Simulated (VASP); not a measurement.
# InSe (Fm-3m) in VASP: single point with PBE

Aim: the single point of InSe with PBE.

Everything below comes from runs of VASP 6.6.1. Logs are shortened: lines on timing, memory, paths and dates and some standing lists are left out, and cuts for length are marked.

## (1) The cell of the first run

The structure is cubic, space group Fm-3m (No. 225). The conventional cell has a = 5.655 Å, b = 5.655 Å, c = 5.655 Å, α = 90.00°, β = 90.00°, γ = 90.00°. Within 3.7 Å of In (site symmetry m-3m) lie 6 Se at 2.83 Å. Se (site symmetry m-3m) has 6 In at 2.83 Å within 3.7 Å.

## (2) Single point, PBE

INCAR

```
PREC = Accurate
ENCUT = 500
EDIFF = 1E-6
ISMEAR = -1
SIGMA = 0.0671
LREAL = False
LASPH = True
NELM = 120
ALGO = Normal
ISIF = 2
LWAVE = False
LCHARG = True
GGA = PE
LELF = True
LVHAR = True
NBANDS = 16
GGA_COMPAT = False
```

KPOINTS

```
Automatic mesh
0
Gamma
  10 10 10
```

POSCAR

```
InSe
1.0
    0.0000000000      2.8273010000      2.8273010000
    2.8273010000      0.0000000000      2.8273010000
    2.8273010000      2.8273010000      0.0000000000
In Se
1 1
Direct
    0.0000000000      0.0000000000      0.0000000000
    0.5000000000      0.5000000000      0.5000000000
```

Potentials or basis: VASP PAW PBE potentials, release 64 (In_d, Se).

Launch:

```bash
$ cat potpaw_PBE.64/In_d/POTCAR potpaw_PBE.64/Se/POTCAR > POTCAR
$ mpirun -np 1 vasp_std > vasp.out
```

OUTCAR:

```text
PREC = Accurate
   ENCUT = 500
   EDIFF = 1E-6
   ISMEAR = -1
   LREAL = False
   LASPH = True
   NELM = 120
   ISIF = 2
   GGA = PE

 ion  position               nearest neighbor table
   1  0.000  0.000  0.000-   2 2.83   2 2.83   2 2.83   2 2.83   2 2.83   2 2.83
   2  0.500  0.500  0.500-   1 2.83   1 2.83   1 2.83   1 2.83   1 2.83   1 2.83

  LATTYP: Found a face centered cubic cell.
 ALAT       =     5.6546020000

  Lattice vectors:

 A1 = (   0.0000000000,   2.8273010000,   2.8273010000)
 A2 = (   2.8273010000,   0.0000000000,   2.8273010000)
 A3 = (   2.8273010000,   2.8273010000,   0.0000000000)

Analysis of symmetry for initial positions (statically):
=====================================================================
 Subroutine PRICEL returns:
 Original cell was already a primitive cell.

 Routine SETGRP: Setting up the symmetry group for a
 face centered cubic supercell.

 Subroutine GETGRP returns: Found 48 space group operations
 (whereof 48 operations were pure point group operations)
 out of a pool of 48 trial point group operations.

The static configuration has the point symmetry O_h .

Analysis of symmetry for dynamics (positions and initial velocities):
=====================================================================
 Subroutine PRICEL returns:
 Original cell was already a primitive cell.

 Routine SETGRP: Setting up the symmetry group for a
 face centered cubic supercell.

 Subroutine GETGRP returns: Found 48 space group operations
 (whereof 48 operations were pure point group operations)
 out of a pool of 48 trial point group operations.

The dynamic configuration has the point symmetry O_h .

 Subroutine INISYM returns: Found 48 space group operations
 (whereof 48 operations are pure point group operations),
 and found     1 'primitive' translations

----------------------------------------------------------------------------------------

                                     Primitive cell

  volume of cell :      45.2008

  direct lattice vectors                    reciprocal lattice vectors
     0.000000000  2.827301000  2.827301000    -0.176847106  0.176847106  0.176847106
     2.827301000  0.000000000  2.827301000     0.176847106 -0.176847106  0.176847106
     2.827301000  2.827301000  0.000000000     0.176847106  0.176847106 -0.176847106

  length of vectors
     3.998407419  3.998407419  3.998407419     0.306308173  0.306308173  0.306308173

  position of ions in fractional coordinates (direct lattice)
     0.000000000  0.000000000  0.000000000
     0.500000000  0.500000000  0.500000000

[... 72 lines left out ...]
   LSORBIT =      F    spin-orbit coupling
   LASPH  =      T    aspherical Exc in radial PAW
   ENCUT  =  500.0 eV  36.75 Ry    6.06 a.u.   7.29  7.29  7.29*2*pi/ulx,y,z
   NELM   =    120;   NELMIN=  2; NELMDL= -5     # of ELM steps
   EDIFF  = 0.1E-05   stopping-criterion for ELM
   LREAL  =      F    real-space projection
   EDIFFG = 0.1E-04   stopping-criterion for IOM
   NSW    =      0    number of steps for IOM
   IBRION =     -1    ionic relax: 0-MD 1-quasi-New 2-CG
   NFREE  =      0    steps in history (QN), initial steepest desc. (CG)
   ISIF   =      2    stress and relaxation
   ISYM   =      2    0-nonsym 1-usesym 2-fastsym
   POTIM  = 0.5000    time-step for ionic-motion
   TEBEG  =    0.0;   TEEND  =   0.0 temperature during run
   PSTRESS=    0.0 pullay stress
   NELECT =      19.0000    total number of electrons
   NUPDOWN=      -1.0000    fix difference up-down
   EMIN   =  10.00;   EMAX   =-10.00  energy-range for DOS
   EFERMI =   0.00;   METHOD = LEGACY
   ISMEAR =    -1;   SIGMA  =   0.07  broadening in eV -4-tet -1-fermi 0-gaus
   EFERMI_NEDOS =   21; number of points for ismear=-14 and -15
   IALGO  =     38    algorithm
   IMIX   =      4    mixing-type and parameters
     AMIX     =   0.40;   BMIX     =  1.00
     AMIX_MAG =   1.60;   BMIX_MAG =  1.00
  volume/ion in A,a.u.               =      22.60       152.52
  Fermi-wavevector in a.u.,A,eV,Ry     =   1.226339  2.317445 20.461912  1.503908
  Thomas-Fermi vector in A             =   2.361344
   LORBIT       =      0    0 simple, 1 ext, 2 COOP (PROOUT), +10 PAW based schemes
   GGA     = PE    functional components
   LHFCALC =     F    Hartree Fock is set to
   AEXX    =    0.0000 exact exchange contribution
   IVDW    =     0    specifies the selected vdW correction
   LEPSILON=     F    determine dielectric tensor
   LRPA    =     F    only Hartree local field effects (RPA)
 non-spin polarized calculation
  energy-cutoff  :      500.00
  volume of cell :       45.20
 maximum number of plane-waves:      1167
 NGX is ok and might be reduce to    30

 number of electron      18.9999992 magnetization

 Free energy of the ion-electron system (eV)
  ---------------------------------------------------
  ext. energy  EPLUGINS =         0.00000000
  ---------------------------------------------------
  free energy    TOTEN  =        -6.76546809 eV

  energy without entropy =       -6.75687219  energy(sigma->0) =       -6.76117014

 E-fermi :   7.4122     XC(G=0): -10.3250

 val. band max:        7.3379174240   @ k =  -0.4000   0.4000   0.2000
 cond. band min:       7.5265268098   @ k =   0.2000   0.1000   0.0000
 fundamental gap:      0.1886093857
 Fermi energy:         7.4122183697

 k-point     1 :       0.0000    0.0000    0.0000
  band No.  band energies     occupation
      1      -7.6593      2.00000
      2      -7.5552      2.00000
      3      -7.5552      2.00000
      4      -7.5391      2.00000
      5      -7.5391      2.00000
      6      -7.5391      2.00000
[... 433 lines left out ...]
      3      -7.5337      2.00000
      4      -7.4700      2.00000
      5      -7.4636      2.00000
      6      -5.9471      2.00000
[... 8 lines left out ...]
     15      18.7765      0.00000
     16      19.6208      0.00000

 [... further k-points ...]
[... 5 lines left out ...]
  --------------------------------------------------------------------------------------
  -------------------------------------------------------------------------------------
  Total        2.7158345      2.7158345      2.7158345     -0.0000000     -0.0000000      0.0000000
  in kB       96.2648509     96.2648509     96.2648509     -0.0000000     -0.0000000      0.0000000
  external PRESSURE =      96.2648509 kB  Pullay stress =       0.0000000 kB

 VOLUME and BASIS-vectors are now :
 -----------------------------------------------------------------------------
  energy-cutoff  :      500.00
  volume of cell :       45.20
      direct lattice vectors                 reciprocal lattice vectors
     0.000000000  2.827301000  2.827301000    -0.176847106  0.176847106  0.176847106
     2.827301000  0.000000000  2.827301000     0.176847106 -0.176847106  0.176847106
     2.827301000  2.827301000  0.000000000     0.176847106  0.176847106 -0.176847106

 POSITION                                       TOTAL-FORCE (eV/Angst)
 -----------------------------------------------------------------------------------
      0.00000      0.00000      0.00000        -0.000000     -0.000000      0.000000
      2.82730      2.82730      2.82730         0.000000      0.000000     -0.000000
 -----------------------------------------------------------------------------------
    total drift:                               -0.000000      0.000000      0.000000

  FREE ENERGIE OF THE ION-ELECTRON SYSTEM (eV)
  ---------------------------------------------------
  free  energy   TOTEN  =        -6.7654680930 eV

  energy  without entropy=       -6.7568721933  energy(sigma->0) =       -6.76117014
```

OSZICAR:

```text
N       E                     dE             d eps       ncg     rms          rms(c)
DAV:   1     0.122034006823E+03    0.12203E+03   -0.85551E+03  1544   0.129E+03
DAV:   2     0.143124865475E+01   -0.12060E+03   -0.11618E+03  1664   0.317E+02
DAV:   3    -0.673530371832E+01   -0.81666E+01   -0.81004E+01  1960   0.783E+01
DAV:   4    -0.691060737036E+01   -0.17530E+00   -0.17527E+00  1872   0.122E+01
DAV:   5    -0.691658594245E+01   -0.59786E-02   -0.59785E-02  2208   0.197E+00    0.473E+00
DAV:   6    -0.677196425748E+01    0.14462E+00   -0.23908E-01  2248   0.962E+00    0.287E+00
DAV:   7    -0.676436269671E+01    0.76016E-02   -0.73253E-02  2048   0.332E+00    0.925E-01
DAV:   8    -0.676523482225E+01   -0.87213E-03   -0.87342E-03  2000   0.129E+00    0.163E-01
DAV:   9    -0.676543729162E+01   -0.20247E-03   -0.67423E-04  2000   0.319E-01    0.101E-01
DAV:  10    -0.676545564110E+01   -0.18349E-04   -0.69723E-05  2392   0.122E-01    0.473E-02
DAV:  11    -0.676546725297E+01   -0.11612E-04   -0.27875E-05  1896   0.852E-02    0.210E-02
DAV:  12    -0.676546809304E+01   -0.84007E-06   -0.23328E-06  1536   0.158E-02
   1 F= -.67654681E+01 E0= -.67611701E+01  d E =-.859590E-02
```

Wall time 31 s (1 thread of AMD EPYC 7R43 (Zen 3), shared host); peak memory 0.15 GiB.

Results:

| Quantity | Value |
| --- | --- |
| Free energy | -6.7655 eV |
| Pressure | 9.6 GPa |
| Band gap on the k mesh | zero (an odd number of electrons rules out a gap without spin polarisation) |

Caveat: the cell stands under pressure; spin-orbit coupling is left out, which moves the levels of the heavy elements; an odd number of electrons without spin polarisation forces a metal; a magnetic or distorted state may lie lower.

The gap in the log of VASP goes by the Fermi energy; the results here count the filled bands.